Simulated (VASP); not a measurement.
# Al9N in VASP: further runs

Al9N is run at these levels: PBE; tasks: single point.

All numbers are computed with VASP 6.6.1; they aren't measurements. Logs are shortened: lines on timing, memory, paths and dates and some standing lists are left out, and cuts for length are marked.

## (1) The cell of the first run

The cell holds a slab with vacuum, 10 atoms: a = 2.854 Å, b = 2.854 Å, c = 34.261 Å, α = 90.00°, β = 90.00°, γ = 120.00°.

## (2) Single point, PBE

File INCAR:

```
SYSTEM = Al9N
  PREC = Accurate
  ENCUT = 520
  EDIFF = 1E-6
  ISMEAR = 0
  SIGMA = 0.1
  LREAL = .False.
  LASPH = .True.
  NELM = 100
  ALGO = Normal
  ISIF = 2
  LWAVE = .False.
  LCHARG = .False.
  LDIPOL = .True.
  IDIPOL = 3
  DIPOL = 0.5 0.5 0.420
  GGA = PE
  NBANDS = 27
```

File KPOINTS:

```
regular mesh
0
Gamma
  9 9 1
  0 0 0
```

File POSCAR:

```
Al9N
1.0
    2.8535431553      0.0000000000      0.0000000000
   -1.4267715776      2.4712408633      0.0000000000
    0.0000000000      0.0000000000     34.2605581613
Al N
9 1
Direct
    0.3333333333      0.6666666666      0.1167523302
    0.0000000000      0.0000000000      0.1852090271
    0.6666666667      0.3333333333      0.2536657239
    0.0000000000      0.0000000000      0.3221224208
    0.3333333333      0.6666666666      0.3899858396
    0.0000000000      0.0000000000      0.4578168550
    0.6666666667      0.3333333333      0.5268325041
    0.0000000000      0.0000000000      0.5950901740
    0.3333333333      0.6666666666      0.6643370506
    0.3333333333      1.1666666666      0.6920509441
```

Potentials or basis: VASP PAW PBE potentials, release 64 (Al, N).

Started as:

```sh
> cat potpaw_PBE.64/Al/POTCAR potpaw_PBE.64/N/POTCAR > POTCAR
> mpirun -np 1 vasp_std > vasp.out
```

OUTCAR:

```text
SYSTEM = Al9N
   PREC = Accurate
   ENCUT = 520
   EDIFF = 1E-6
   ISMEAR = 0
   LREAL = .False.
   LASPH = .True.
   NELM = 100
   ISIF = 2
   GGA = PE

 ion  position               nearest neighbor table
   1  0.333  0.667  0.117-   2 2.87   2 2.87   2 2.87
   2  0.000  0.000  0.185-   3 2.87   3 2.87   3 2.87   1 2.87   1 2.87   1 2.87
   3  0.667  0.333  0.254-   2 2.87   2 2.87   2 2.87   4 2.87   4 2.87   4 2.87
   4  0.000  0.000  0.322-   5 2.85   5 2.85   5 2.85   3 2.87   3 2.87   3 2.87
   5  0.333  0.667  0.390-   6 2.85   6 2.85   6 2.85   4 2.85   4 2.85   4 2.85
   6  0.000  0.000  0.458-   5 2.85   5 2.85   5 2.85   7 2.88   7 2.88   7 2.88
   7  0.667  0.333  0.527-   8 2.86   8 2.86   8 2.86   6 2.88   6 2.88   6 2.88
   8  0.000  0.000  0.595-   7 2.86   7 2.86   7 2.86   9 2.89   9 2.89   9 2.89
   9  0.333  0.667  0.664-  10 1.71  10 1.71   8 2.89   8 2.89   8 2.89
  10  0.333  0.167  0.692-   9 1.71   9 1.71

  LATTYP: Found a hexagonal cell.
 ALAT       =     2.8535431553
 C/A-ratio  =    12.0063220693

  Lattice vectors:

 A1 = (   2.8535431553,   0.0000000000,   0.0000000000)
 A2 = (  -1.4267715776,   2.4712408633,   0.0000000000)
 A3 = (   0.0000000000,   0.0000000000,  34.2605581613)

Analysis of symmetry for initial positions (statically):
=====================================================================
 Subroutine PRICEL returns:
 Original cell was already a primitive cell.

 Routine SETGRP: Setting up the symmetry group for a
 hexagonal supercell.

 Subroutine GETGRP returns: Found  2 space group operations
 (whereof  2 operations were pure point group operations)
 out of a pool of 24 trial point group operations.

The static configuration has the point symmetry C_1h.

Analysis of symmetry for dynamics (positions and initial velocities):
=====================================================================
 Subroutine PRICEL returns:
 Original cell was already a primitive cell.

 Routine SETGRP: Setting up the symmetry group for a
 hexagonal supercell.

 Subroutine GETGRP returns: Found  2 space group operations
 (whereof  2 operations were pure point group operations)
 out of a pool of 24 trial point group operations.

The dynamic configuration has the point symmetry C_1h.

 Subroutine INISYM returns: Found  2 space group operations
 (whereof  2 operations are pure point group operations),
 and found     1 'primitive' translations

----------------------------------------------------------------------------------------

                                     Primitive cell

  volume of cell :     241.5983

  direct lattice vectors                    reciprocal lattice vectors
     2.853543155  0.000000000  0.000000000     0.350441520  0.202327506  0.000000000
    -1.426771578  2.471240863  0.000000000     0.000000000  0.404655012  0.000000000
     0.000000000  0.000000000 34.260558161     0.000000000  0.000000000  0.029188083

  length of vectors
     2.853543155  2.853543155 34.260558161     0.404655012  0.404655012  0.029188083

  position of ions in fractional coordinates (direct lattice)
     0.333333333  0.666666667  0.116752330
     0.000000000  0.000000000  0.185209027
     0.666666667  0.333333333  0.253665724
     0.000000000  0.000000000  0.322122421
     0.333333333  0.666666667  0.389985840
     0.000000000  0.000000000  0.457816855
     0.666666667  0.333333333  0.526832504
     0.000000000  0.000000000  0.595090174
     0.333333333  0.666666667  0.664337051
     0.333333333  0.166666667  0.692050944

  ion indices of the primitive-cell ions
   primitive index   ion index
                 1           1
                 2           2
                 3           3
                 4           4
                 5           5
                 6           6
                 7           7
                 8           8
                 9           9
                10          10

----------------------------------------------------------------------------------------

 KPOINTS: regular mesh

Automatic generation of k-mesh.
 Grid dimensions read from file:
 generate k-points for:    9    9    1

 Generating k-lattice:

  Cartesian coordinates                     Fractional coordinates (reciprocal lattice)
     0.038937947  0.022480834  0.000000000     0.111111111 -0.000000000  0.000000000
     0.000000000  0.044961668  0.000000000     0.000000000  0.111111111  0.000000000
     0.000000000  0.000000000  0.029188083     0.000000000  0.000000000  1.000000000

  Length of vectors
     0.044961668  0.044961668  0.029188083

  Shift w.r.t. Gamma in fractional coordinates (k-lattice)
     0.000000000  0.000000000  0.000000000

 Subroutine IBZKPT returns following result:
 ===========================================

 Found     25 irreducible k-points:

 Following reciprocal coordinates:
            Coordinates               Weight
  0.000000  0.000000  0.000000      1.000000
  0.111111  0.000000  0.000000      2.000000
  0.000000  0.111111  0.000000      4.000000
  0.222222  0.000000  0.000000      2.000000
  0.000000  0.222222  0.000000      4.000000
  0.333333  0.000000  0.000000      2.000000
[... 16 lines left out ...]
 -0.222222 -0.444444  0.000000      4.000000
  0.444444  0.333333  0.000000      4.000000
   k-points           NKPTS =     25   k-points in BZ     NKDIM =     25   number of bands    NBANDS=     27
   number of dos      NEDOS =    301   number of ions     NIONS =     10
   total plane-waves  NPLWV = 147456
   dimension x,y,z NGX =    24 NGY =   24 NGZ =  256
   dimension x,y,z NGXF=    48 NGYF=   48 NGZF=  512
   ions per type =               9   1
   NGX,Y,Z   is equivalent  to a cutoff of  13.98, 13.98, 12.42 a.u.
   NGXF,Y,Z  is equivalent  to a cutoff of  27.96, 27.96, 24.84 a.u.
 SYSTEM =  Al9N
   PREC   = accura    normal or accurate (medium, high low for compatibility)
   ISTART =      0    job   : 0-new  1-cont  2-samecut
   ICHARG =      2    charge: 1-file 2-atom 10-const
   ISPIN  =      1    spin polarized calculation?
   LNONCOLLINEAR =      F non collinear calculations
   LSORBIT =      F    spin-orbit coupling
   LASPH  =      T    aspherical Exc in radial PAW
   ENCUT  =  520.0 eV  38.22 Ry    6.18 a.u.   5.31  5.31 63.70*2*pi/ulx,y,z
   NELM   =    100;   NELMIN=  2; NELMDL= -5     # of ELM steps
   EDIFF  = 0.1E-05   stopping-criterion for ELM
   LREAL  =      F    real-space projection
   EDIFFG = 0.1E-04   stopping-criterion for IOM
   NSW    =      0    number of steps for IOM
   IBRION =     -1    ionic relax: 0-MD 1-quasi-New 2-CG
   NFREE  =      0    steps in history (QN), initial steepest desc. (CG)
   ISIF   =      2    stress and relaxation
   ISYM   =      2    0-nonsym 1-usesym 2-fastsym
   POTIM  = 0.5000    time-step for ionic-motion
   TEBEG  =    0.0;   TEEND  =   0.0 temperature during run
   PSTRESS=    0.0 pullay stress
   NELECT =      32.0000    total number of electrons
   NUPDOWN=      -1.0000    fix difference up-down
   EMIN   =  10.00;   EMAX   =-10.00  energy-range for DOS
   EFERMI =   0.00;   METHOD = LEGACY
   ISMEAR =     0;   SIGMA  =   0.10  broadening in eV -4-tet -1-fermi 0-gaus
   EFERMI_NEDOS =   21; number of points for ismear=-14 and -15
   IALGO  =     38    algorithm
   IMIX   =      4    mixing-type and parameters
     AMIX     =   0.40;   BMIX     =  1.00
     AMIX_MAG =   1.60;   BMIX_MAG =  1.00
  volume/ion in A,a.u.               =      24.16       163.04
  Fermi-wavevector in a.u.,A,eV,Ry     =   0.834501  1.576978  9.474986  0.696392
  Thomas-Fermi vector in A             =   1.947903
   LORBIT       =      0    0 simple, 1 ext, 2 COOP (PROOUT), +10 PAW based schemes
   GGA     = PE    functional components
   LHFCALC =     F    Hartree Fock is set to
   AEXX    =    0.0000 exact exchange contribution
   IVDW    =     0    specifies the selected vdW correction
   LEPSILON=     F    determine dielectric tensor
   LRPA    =     F    only Hartree local field effects (RPA)
 non-spin polarized calculation
 Gauss-broadening in eV      SIGMA  =   0.10
  energy-cutoff  :      520.00
  volume of cell :      241.60
 maximum number of plane-waves:      6547
 NGX is ok and might be reduce to    24

 number of electron      31.9999999 magnetization

 dipolmoment           0.000000      0.000000      0.150985 electrons x Angstroem

 Free energy of the ion-electron system (eV)
  ---------------------------------------------------
  ext. energy  EPLUGINS =         0.00000000
  ---------------------------------------------------
  free energy    TOTEN  =       -40.02971851 eV

  energy without entropy =      -40.00176154  energy(sigma->0) =      -40.01574003

 E-fermi :   2.7388     XC(G=0):  -7.0178

 val. band max:        2.7327801998   @ k =   0.3333   0.3333   0.0000
 cond. band min:       2.7475784962   @ k =   0.2222   0.2222   0.0000
 fundamental gap:      0.0147982964
 Fermi energy:         2.7387527815

 k-point     1 :       0.0000    0.0000    0.0000
  band No.  band energies     occupation
      1     -12.1859      2.00000
      2      -8.3607      2.00000
      3      -8.0621      2.00000
      4      -7.6573      2.00000
      5      -7.0443      2.00000
      6      -6.2723      2.00000
[... 19 lines left out ...]
     26      13.3685      0.00000
     27      13.4826      0.00000

 k-point     2 :       0.1111    0.0000    0.0000
  band No.  band energies     occupation
      1     -12.0101      2.00000
      2      -8.0621      2.00000
      3      -7.7644      2.00000
      4      -7.3611      2.00000
      5      -6.7499      2.00000
      6      -5.9805      2.00000
[... 652 lines left out ...]
 k-point    24 :       0.4444    0.3333    0.0000
  band No.  band energies     occupation
      1     -10.1044      2.00000
      2      -2.8001      2.00000
      3      -2.5459      2.00000
      4      -2.2442      2.00000
      5      -1.8916      2.00000
      6      -1.4502      2.00000
[... 19 lines left out ...]
     26       5.1466      0.00000
     27       5.3338      0.00000

 [... further k-points ...]

------------------------ aborting loop because EDIFF is reached ----------------------------------------

 vacuum level on the upper side and lower side of the slab       (xc-potential included)         1.745        -1.972

  FORCE on cell =-STRESS in cart. coord.  units (eV):
  Direction    XX          YY          ZZ          XY          YZ          ZX
  --------------------------------------------------------------------------------------
  -------------------------------------------------------------------------------------
  Total        2.2517488      7.0624751      0.8779844     -4.1662111     -0.0046306     -0.0080203
  in kB       14.9326393     46.8353268      5.8224185    -27.6285378     -0.0307078     -0.0531875
  external PRESSURE =      22.5301282 kB  Pullay stress =       0.0000000 kB

 VOLUME and BASIS-vectors are now :
 -----------------------------------------------------------------------------
  energy-cutoff  :      520.00
  volume of cell :      241.60
      direct lattice vectors                 reciprocal lattice vectors
     2.853543155  0.000000000  0.000000000     0.350441520  0.202327506  0.000000000
    -1.426771578  2.471240863  0.000000000     0.000000000  0.404655012  0.000000000
     0.000000000  0.000000000 34.260558161     0.000000000  0.000000000  0.029188083

 POSITION                                       TOTAL-FORCE (eV/Angst)
 -----------------------------------------------------------------------------------
      0.00000      1.64749      4.00000         0.000043      0.000025     -0.035986
      0.00000      0.00000      6.34536        -0.003691     -0.002131      0.051170
      1.42677      0.82375      8.69073         0.007019      0.004053     -0.035948
      0.00000      0.00000     11.03609        -0.011501     -0.006640     -0.072875
      0.00000      1.64749     13.36113         0.000359      0.000207      0.067061
      0.00000      0.00000     15.68506         0.032799      0.018937      0.095498
      1.42677      0.82375     18.04958        -0.045338     -0.026176     -0.132293
      0.00000      0.00000     20.38812         0.026680      0.015404     -0.152114
      0.00000      1.64749     22.76056         0.011506      0.006643      0.212461
      0.71339      0.41187     23.71005        -0.017876     -0.010321      0.003027
 -----------------------------------------------------------------------------------
    total drift:                                0.000133      0.000077     -0.000277

  FREE ENERGIE OF THE ION-ELECTRON SYSTEM (eV)
  ---------------------------------------------------
  free  energy   TOTEN  =       -40.0297185127 eV

  energy  without entropy=      -40.0017615443  energy(sigma->0) =      -40.01574003

 vacuum level on the upper side and lower side of the slab        10.500         6.646
```

It took 16 min on 1 thread of Intel Xeon Platinum 8375C at 2.90GHz (Ice Lake), shared host; peak memory 0.43 GiB.

Results:

* Free energy: -40.0297 eV
* Largest force: 0.213 eV/Å
* Band gap on the k mesh: zero (bands 16 and 17 overlap by 2.72 eV)

Forces in eV/Å, atoms in the order of the input:
```
Al   0.000  0.000 -0.036
Al  -0.004 -0.002  0.051
Al   0.007  0.004 -0.036
Al  -0.012 -0.007 -0.073
Al   0.000  0.000  0.067
Al   0.033  0.019  0.095
Al  -0.045 -0.026 -0.132
Al   0.027  0.015 -0.152
Al   0.012  0.007  0.212
N   -0.018 -0.010  0.003
```

Levels at points of the mesh, in eV from the Fermi level:
```csv
k point,band 13,band 14,band 15,band 16,band 17,band 18
"(0.00, 0.00, 0.00)",-0.79,-0.40,0.68,1.29,2.20,3.52
```

## (3) Single point, PBE

File INCAR:

```
PREC = Accurate ; ENCUT = 520
EDIFF = 1E-7 ; ISMEAR = 0
SIGMA = 0.1 ; LREAL = F
LASPH = T ; NELM = 80
ALGO = Normal ; ISIF = 2
LWAVE = F ; LCHARG = F
LDIPOL = T ; IDIPOL = 3
DIPOL = 0.5 0.5 0.422 ; GGA = PE
NBANDS = 27
```

File KPOINTS:

```
regular mesh
0
Gamma
  9 9 1
```

File POSCAR:

```
Al9N
1.0
    2.8535431553      0.0000000000      0.0000000000
   -1.4267715776      2.4712408633      0.0000000000
    0.0000000000      0.0000000000     34.2605581613
Al N
9 1
Direct
    0.3333333333      0.6666666667      0.1167523302
    0.0000000000      0.0000000000      0.1852090271
    0.6666666666      0.3333333333      0.2536657239
    0.0000000000      0.0000000000      0.3221224208
    0.3333333333      0.6666666667      0.3899858396
    0.0000000000      0.0000000000      0.4578168550
    0.6666666666      0.3333333333      0.5268325041
    0.0000000000      0.0000000000      0.5950901740
    0.3333333333      0.6666666667      0.6643370506
    0.5000000000      1.0000000000      0.7102447995
```

Potentials or basis: VASP PAW PBE potentials, release 64 (Al, N).

Started as:

```sh
> cat potpaw_PBE.64/Al/POTCAR potpaw_PBE.64/N/POTCAR > POTCAR
> mpirun -np 1 vasp_std > vasp.out
```

It took 17 min on 1 thread of Intel Xeon Platinum 8375C at 2.90GHz (Ice Lake), shared host; peak memory 0.43 GiB.

The run converged. Its results:

| Quantity | Value |
| --- | --- |
| Free energy | -38.1673 eV |
| Largest force | 1.734 eV/Å |
| Band gap on the k mesh | zero (bands 16 and 17 overlap by 2.34 eV) |

Forces in eV/Å, atoms in the order of the input:
```
Al   0.000  0.002 -0.069
Al   0.000 -0.001  0.046
Al   0.000 -0.004 -0.032
Al   0.000  0.001  0.003
Al   0.000  0.012  0.036
Al   0.000  0.001  0.135
Al   0.000  0.016 -0.205
Al   0.000 -0.024  0.270
Al   0.000 -1.721 -0.208
N    0.000  1.718  0.022
```

Levels at points of the mesh, in eV from the Fermi level:
```
           k point  band 13  band 14  band 15  band 16  band 17  band 18
(0.00, 0.00, 0.00)    -1.20     0.12     1.02     1.21     1.71     3.08
```

[end of part 1 of 2]

The gap in the log of VASP goes by the Fermi energy; the results here count the filled bands.